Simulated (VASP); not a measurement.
Here is a VASP 6.6.1 calculation.

File INCAR:

```
SYSTEM = ZrH4
PREC = Accurate
ENCUT = 500
EDIFF = 1E-7
ISMEAR = 0
SIGMA = 0.15
LREAL = .False.
LASPH = .True.
NELM = 120
ALGO = Normal
ISIF = 3
LWAVE = .False.
LCHARG = .False.
GGA = PE
IBRION = 2
NSW = 36
EDIFFG = -0.08
GGA_COMPAT = .False.
NELMIN = 4
```

The input KPOINTS:

```
Automatic mesh
0
Gamma
  3 3 2
  0 0 0
```

File POSCAR:

```
ZrH4
1.0
    4.4660628100      0.0000000000      0.0000000000
    0.0000000000      4.4660628100      0.0000000000
    0.0000000000      0.0000000000      5.9004136600
Zr H
2 8
Direct
    0.5000000000      0.5000000000      0.7500000000
    0.5000000000      0.5000000000      0.2500000000
    0.0000000000      0.0000000000      0.4218098500
    0.0000000000      0.0000000000      0.9218098500
    0.0000000000      0.0000000000      0.0781901500
    0.0000000000      0.0000000000      0.5781901500
    0.1376102700      0.1376102700      0.5000000000
    0.8623897300      0.8623897300      0.5000000000
    0.8623897300      0.1376102700      0.0000000000
    0.1376102700      0.8623897300      0.0000000000
```

Potentials or basis: VASP PAW PBE potentials, release 64 (Zr_sv, H).

Launch:

```sh
$ cat potpaw_PBE.64/Zr_sv/POTCAR potpaw_PBE.64/H/POTCAR > POTCAR
$ mpirun -np 1 vasp_std > vasp.out
```

**Question.** What does it give for the relaxed volume?

**Answer.** 8.14 Å³/atom.

**Question.** What does it give for the relaxed cell?

**Answer.** a = 3.521 Å, b = 3.521 Å, c = 6.569 Å, α = 90.00°, β = 90.00°, γ = 90.00°.

Final structure:
```
Zr H
1.0
     3.52098    0.00000    0.00000
     0.00000    3.52098    0.00000
     0.00000    0.00000    6.56905
Zr H
2 8
Cartesian
  1.7605 1.7605 4.9268
  1.7605 1.7605 1.6423
  0.0000 0.0000 2.0539
  0.0000 0.0000 5.3384
  0.0000 0.0000 1.2307
  0.0000 0.0000 4.5152
  1.0019 1.0019 3.2845
  2.5191 2.5191 3.2845
  2.5191 1.0019 0.0000
  1.0019 2.5191 0.0000
```

Caveat: the k points lie up to 0.59 Å⁻¹ apart in the final cell; the volume moved by over 15 % at a fixed basis, so the end points are rough.

The PBE cell relaxation behind this (10 atoms in its input) needed 11 min of wall time on one MPI rank of Intel Xeon 8481C. The host was shared with other jobs, which can slow a run.
